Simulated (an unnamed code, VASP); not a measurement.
## Two plane-wave programs on GaAs

Contents of INCAR:

```
SYSTEM = GaAs
PREC = Accurate
ENCUT = 500
EDIFF = 1E-6
ISMEAR = 0
SIGMA = 0.01
LREAL = .FALSE.
LASPH = .TRUE.
NELM = 120
ALGO = Normal
ISIF = 2
LWAVE = .FALSE.
LCHARG = .FALSE.
GGA = PS
NBANDS = 16
GGA_COMPAT = .FALSE.
```

Contents of KPOINTS:

```
regular mesh
0
G
  10 10 10
  0 0 0
```

POSCAR

```
GaAs
1.0
    0.0000000000      2.8166657683      2.8719610842
    2.8166657683      0.0000000000      2.8719610842
    2.8166657683      2.8166657683      0.0000000000
Ga As
1 1
Direct
    0.0000000000      0.0000000000      0.0000000000
    0.2500000000      0.2500000000      0.2500000000
```

Input for the unnamed code:

```yaml
crystal:
  lattice:
    - [0.0, 2.8166657683, 2.8719610842]
    - [2.8166657683, 0.0, 2.8719610842]
    - [2.8166657683, 2.8166657683, 0.0]
  atoms:
    - { symbol: Ga, position: [0.0, 0.0, 0.0] }
    - { symbol: As, position: [0.25, 0.25, 0.25] }
basis:
  ecutwfc: 420
kpoints:
  mp_grid: { grid: [10, 10, 10] }
  band_path:
    path:
      - [0.0, 0.0, 0.0]
      - [0.0, 0.0, 0.0]
      - [0.0, 0.0, 0.0]
      - [0.0, 0.0, 0.0]
      - [0.0, 0.0, 0.0]
      - [0.0, 0.0, 0.0]
      - [0.0, 0.0, 0.0]
      - [0.0, 0.0, 0.0]
      - [0.0, 0.0, 0.0]
      - [0.0, 0.0, 0.0]
      - [0.0, 0.0, 0.0]
      - [0.0, 0.0, 0.0]
      - [0.0, 0.0, 0.0]
      - [0.0, 0.0, 0.0]
      - [0.0, 0.0, 0.0]
      - [0.0, 0.0, 0.0]
      - [0.0, 0.0, 0.0]
      - [0.0, 0.0, 0.0]
      - [0.0, 0.0, 0.0]
      - [0.0, 0.0, 0.0]
      - [0.0, 0.0, 0.0]
      - [0.0, 0.0, 0.0]
      - [0.0, 0.0, 0.0]
      - [0.0, 0.0, 0.0]
      - [0.0, 0.0, 0.0]
      - [0.0, 0.0, 0.0]
      - [0.3, 0.3, 0.0]
      - [0.3166666667, 0.3166666667, 0.0]
      - [0.3333333333, 0.3333333333, 0.0]
      - [0.35, 0.35, 0.0]
      - [0.3666666667, 0.3666666667, 0.0]
      - [0.3833333333, 0.3833333333, 0.0]
      - [0.4, 0.4, 0.0]
      - [0.4166666667, 0.4166666667, 0.0]
      - [0.4333333333, 0.4333333333, 0.0]
      - [0.45, 0.45, 0.0]
      - [0.4666666667, 0.4666666667, 0.0]
      - [0.4833333333, 0.4833333333, 0.0]
      - [0.5, 0.5, 0.0]
      - [0.0, 0.3, 0.3]
      - [0.0, 0.3166666667, 0.3166666667]
      - [0.0, 0.3333333333, 0.3333333333]
      - [0.0, 0.35, 0.35]
      - [0.0, 0.3666666667, 0.3666666667]
      - [0.0, 0.3833333333, 0.3833333333]
      - [0.0, 0.4, 0.4]
      - [0.0, 0.4166666667, 0.4166666667]
      - [0.0, 0.4333333333, 0.4333333333]
      - [0.0, 0.45, 0.45]
      - [0.0, 0.4666666667, 0.4666666667]
      - [0.0, 0.4833333333, 0.4833333333]
      - [0.0, 0.5, 0.5]
      - [0.5, 0.5, 0.5]
      - [0.5, 0.5, 0.5]
      - [0.5, 0.5, 0.5]
      - [0.5, 0.5, 0.5]
      - [0.5, 0.5, 0.5]
      - [0.5, 0.5, 0.5]
      - [0.5, 0.5, 0.5]
      - [0.5, 0.5, 0.5]
      - [0.5, 0.5, 0.5]
      - [0.5, 0.5, 0.5]
      - [0.5, 0.5, 0.5]
      - [0.5, 0.5, 0.5]
      - [0.5, 0.5, 0.5]
      - [0.0, 0.0, 0.5]
      - [0.0, 0.0, 0.5]
      - [0.0, 0.0, 0.5]
      - [0.0, 0.0, 0.5]
      - [0.0, 0.0, 0.5]
      - [0.0, 0.0, 0.5]
      - [0.0, 0.0, 0.5]
      - [0.0, 0.0, 0.5]
      - [0.0, 0.0, 0.5]
      - [0.0, 0.0, 0.5]
      - [0.0, 0.0, 0.5]
      - [0.0, 0.0, 0.5]
      - [0.0, 0.0, 0.5]
    npoints: 1
hamiltonian:
  xc: pbesol
scf:
  occupations: { method: fixed }
  n_extra_bands: 5
output:
  eigenvalues: true
```

Alike in both runs: task single point; functional PBEsol; k mesh 10 × 10 × 10; no spin polarisation.

|  | VASP | unnamed code |
| --- | --- | --- |
| version | VASP 6.6.1 | unnamed code |
| potentials or method | VASP PAW PBE potentials, release 64 (Ga_d, As) | scalar-relativistic, plane waves, PAW |
| plane-wave cutoff (eV) | 500 | 420 |
| occupations | gaussian, width 0.01 eV | fixed |
| valence electrons in the cell | 18 | 28 |

The unnamed code gave:

| Item | Value |
| --- | --- |
| gap on the k mesh at the Fermi level (eV) | 0.34 |
| least direct gap on the mesh (eV) | 0.34 |

Problem. What did VASP give for the same quantities?

Solution. gap on the k mesh at the Fermi level (eV): 0.35; least direct gap on the mesh (eV): 0.35.

VASP's potentials were made for PBE, not for PBEsol. VASP's potentials hold 18 valence electrons a cell and the unnamed code's 28, so a difference there can come from the potentials and not from the codes.

Run times:

- unnamed code: 1.1 s of wall time on 4 threads of an AMD EPYC 9R45 (Zen 5), started by `dft run input.yaml --threads 4 --pin off --max-ram 8192MiB --backend cpu --events-out ev --progress --plain --runs-dir out`.

Each run was timed once on a host shared with other jobs, which can slow it. A time includes anything else that the run computed. The unnamed code was a development build. These times show the scale of the cost.
